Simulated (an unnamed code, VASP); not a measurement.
# Zn2CdSe3: VASP beside the unnamed code

```xyz
6
Lattice="-2.0773 2.0773 8.8572 2.0773 -2.0773 8.8572 2.0773 2.0773 -8.8572" Properties=species:S:1:pos:R:3 pbc="T T T"
Zn    0.0000    0.0000   14.6754
Zn    0.0000    0.0000    3.0389
Cd    0.0000    0.0000    8.8572
Se    2.0773    0.0000    7.1967
Se    2.0773    0.0000    1.6604
Se    0.0000    2.0773    4.4286
```

Alike in both runs: functional PBE; k mesh 6 × 6 × 6; occupations gaussian, width 0.1 eV; no spin polarisation.

The unnamed code relaxed the structure, and its values are those at the end. VASP's run is a single point on that final structure, the one shown.

```csv
,VASP,unnamed code
version,VASP 6.6.1,unnamed code
potentials or method,"VASP PAW PBE potentials, release 64 (Zn, Cd, Se)","scalar-relativistic, plane waves, PAW"
plane-wave cutoff (eV),520,420
valence electrons in the cell,54,92
```

```csv
,VASP,unnamed code,unnamed code less VASP
gap on the k mesh at the Fermi level (eV),0.83,0.83,-0.001
least direct gap on the mesh (eV),0.83,0.83,-0.001
pressure (GPa),0.3,0.0,-0.23
rms of the force components (eV/Å),0.001,0.004,+0.0029
```

VASP's potentials hold 54 valence electrons a cell and the unnamed code's 92, so a difference there can come from the potentials and not from the codes.

Time and hardware:

- unnamed code: 199 s of wall time on 1 thread of an Intel Xeon at 2.5 GHz (Skylake/Cascade Lake), started by `dft run input.yaml --threads 1 --pin off --max-ram 2560MiB --backend cpu --events-out ev --progress --plain --runs-dir out`.

Each run was timed once on a host shared with other jobs, which can slow it. The unnamed code's time covers its whole relaxation, of 4 steps. The unnamed code was a development build.
